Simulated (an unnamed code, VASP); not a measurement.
# In3Sb2As: VASP beside the unnamed code

File POSCAR:

```
In3Sb2As
1.0
   -2.2207680736      2.2207680736      9.4083347444
    2.2207680736     -2.2207680736      9.4083347444
    2.2207680736      2.2207680736     -9.4083347444
As In Sb
1 3 2
Direct
    0.0000000000      0.0000000000      0.0000000000
    0.5758980998      0.0758980998      0.5000000000
    0.2500000000      0.7500000000      0.5000000000
    0.9241019002      0.4241019002      0.5000000000
    0.6629643386      0.6629643386      0.0000000000
    0.3370356614      0.3370356614      0.0000000000
```

INCAR.step1

```
SYSTEM = In3Sb2As
PREC = Accurate
ENCUT = 520
ISMEAR = -1
SIGMA = 0.02
LREAL = .False.
LASPH = .True.
NELM = 60
NBANDS = 36
GGA = PE
ALGO = Normal
EDIFF = 1E-4
LWAVE = .True.
LCHARG = .False.
```

Contents of INCAR.step2:

```
SYSTEM = In3Sb2As
PREC = Accurate
ENCUT = 520
EDIFF = 1E-6
ISMEAR = -1
SIGMA = 0.02
LREAL = .False.
LASPH = .True.
NELM = 60
ALGO = Normal
ISIF = 2
LWAVE = .False.
LCHARG = .True.
METAGGA = R2SCAN
LMIXTAU = .True.
LELF = .True.
LVHAR = .True.
NBANDS = 36
ISTART = 1
```

Contents of KPOINTS:

```
regular mesh
0
Gamma
  6 6 6
  0 0 0
```

Input for the unnamed code:

```yaml
crystal:
  lattice:
    - [-2.2207680736, 2.2207680736, 9.4083347444]
    - [2.2207680736, -2.2207680736, 9.4083347444]
    - [2.2207680736, 2.2207680736, -9.4083347444]
  atoms:
    - { symbol: As, position: [0.0, 0.0, 0.0] }
    - { symbol: In, position: [0.5758980998, 0.0758980998, 0.5] }
    - { symbol: Sb, position: [0.6629643386, 0.6629643386, 0.0] }
    - { symbol: In, position: [0.25, 0.75, 0.5] }
    - { symbol: Sb, position: [0.3370356614, 0.3370356614, 0.0] }
    - { symbol: In, position: [0.9241019002, 0.4241019002, 0.5] }
kpoints:
  mp_grid: { grid: [6, 6, 6] }
hamiltonian:
  xc: r2scan
scf:
  occupations: { method: fermi_dirac, width: 0.02 }
  n_extra_bands: 5
output:
  forces: true
  stress: true
  eigenvalues: true
```

Alike in both runs: task single point; functional r2SCAN; k mesh 6 × 6 × 6; occupations fermi-dirac, width 0.02 eV; no spin polarisation.

|  | VASP | unnamed code |
| --- | --- | --- |
| version | VASP 6.6.1 | unnamed code |
| potentials or method | VASP PAW PBE potentials, release 64 (As, In_d, Sb) | plane waves, PAW |
| plane-wave cutoff (eV) | 520 | 500 |
| valence electrons in the cell | 54 | 84 |

```tsv
	VASP	unnamed code	unnamed code less VASP
pressure (GPa)	3.4	3.4	-0.01
rms of the force components (eV/Å)	0.013	0.013	+0.0001
```

VASP's potentials were made for PBE, not for r2SCAN. With one functional, cell and mesh, what is left measures potentials, basis and numerics. VASP's potentials hold 54 valence electrons a cell and the unnamed code's 84, so a difference there can come from the potentials and not from the codes.

Spin-orbit coupling is off throughout.

Run times:

- unnamed code: 21 s of wall time on 2 threads of an Arm Neoverse V2, started by `dft run input.yaml --threads 2 --pin off --max-ram 3686MiB --backend cpu --events-out ev --progress --plain --runs-dir out`.

Each run was timed once on a host shared with other jobs, which can slow it. A run may also have computed things that aren't shown. The unnamed code was a development build.
